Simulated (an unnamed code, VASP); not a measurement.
## AgHBr in VASP and in the unnamed code

```
Ag H Br
1.0
     3.29313    0.00000    0.00000
    -1.64657    2.85194    0.00000
     0.00000    0.00000    9.76059
Ag H Br
2 2 2
Direct
  0.33333 0.66667 0.64399
  0.66667 0.33333 0.35601
  0.33333 0.66667 0.44163
  0.66667 0.33333 0.55837
  0.33333 0.66667 0.16881
  0.66667 0.33333 0.83119
```

Alike in both runs: task single point; functional PBEsol; k mesh 12 × 12 × 4; occupations gaussian, width 0.1 eV; no spin polarisation.

```csv
,VASP,unnamed code
version,VASP 6.6.1,unnamed code
potentials or method,"VASP PAW PBE potentials, release 64 (Ag, H, Br)","scalar-relativistic, plane waves, PAW"
plane-wave cutoff (eV),520,420
valence electrons in the cell,38,54
```

|  | VASP | unnamed code | unnamed code less VASP |
| --- | --- | --- | --- |
| gap on the k mesh at the Fermi level (eV) | none | none | - |
| pressure (GPa) | 8.4 | 8.5 | +0.09 |
| traceless stress, the component that is largest in VASP (GPa) | -5.30 | -5.32 | -0.017 |
| rms of the force components (eV/Å) | 0.760 | 0.761 | +0.0010 |

VASP's potentials were made for PBE, not for PBEsol. Atom by atom the forces differ by 0.001 eV/Å (rms over components). A gap of «none» marks a metal or a gap that the smearing closes. With one functional, cell and mesh, what is left measures potentials, basis and numerics. VASP's potentials hold 38 valence electrons a cell and the unnamed code's 54, so a difference there can come from the potentials and not from the codes.

Run times:

- unnamed code: 5.4 s of wall time on 1 thread (processor not recorded), started by `dft run input.yaml --threads 1 --pin off --max-ram 1331MiB --backend cpu --events-out ev --progress --plain --runs-dir out`.

Each run was timed once on a host shared with other jobs, which can slow it. A run may also have computed things that aren't shown. The unnamed code was a development build.
